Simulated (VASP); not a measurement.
**GaP: single point with PBE**

The system is GaP, a slab with vacuum.

```
CELL_PARAMETERS angstrom
3.89332 0.00000 0.00000
0.00000 5.50598 0.00000
0.00000 0.00000 19.89330
ATOMIC_POSITIONS crystal
Ga 0.25000 0.08879 0.41936
Ga 0.75000 0.66662 0.50001
Ga 0.25000 0.08880 0.58064
P 0.75000 0.87332 0.39163
P 0.25000 0.40915 0.50000
P 0.75000 0.87332 0.60837
```

| Property | Result |
| --- | --- |
| Program | VASP 6.6.1 |
| Task | single point |
| Functional | PBE |
| Potentials or basis | VASP PAW PBE potentials, release 64 (Ga_d, P) |
| Cutoff | 520 eV |
| k mesh | 8 × 6 × 1 |
| Occupations | fermi-dirac, width 0.02 eV |
| Spin | no spin polarisation |

The largest force is 0.030 eV/Å. The band gap on the k mesh is 0.51 eV (least direct gap 0.92 eV).

Forces on the atoms (eV/Å):
```
Ga   0.000 -0.004  0.008
Ga   0.000  0.006  0.022
Ga   0.000 -0.023  0.019
P    0.000  0.011 -0.013
P    0.000  0.004 -0.013
P    0.000  0.006 -0.023
```

Levels at points of the mesh, in eV from the valence-band top:
| k point | band 23 | band 24 | band 25 | band 26 | band 27 | band 28 | band 29 | band 30 | band 31 | band 32 |
| --- | --- | --- | --- | --- | --- | --- | --- | --- | --- | --- |
| (0.00, 0.00, 0.00) | -1.95 | -0.83 | -0.77 | -0.70 | 0.00 | 1.70 | 1.93 | 2.95 | 3.11 | 3.96 |
| (0.50, 0.00, 0.00) | -1.89 | -1.83 | -1.41 | -1.27 | -0.41 | 0.51 | 2.11 | 3.13 | 3.19 | 3.72 |
| (0.00, 0.50, 0.00) | -1.20 | -1.05 | -0.88 | -0.79 | -0.22 | 1.19 | 2.22 | 2.76 | 3.68 | 3.77 |
| (0.50, 0.50, 0.00) | -2.42 | -2.27 | -1.85 | -0.54 | -0.36 | 1.12 | 3.10 | 3.28 | 3.50 | 3.80 |

It took 8.2 min on 1 thread of Oxide Virtual Turin-like Processor, with other jobs on the host, peak memory 0.56 GiB.

Caveat: semilocal functionals underestimate gaps, and a narrow one can read as zero.
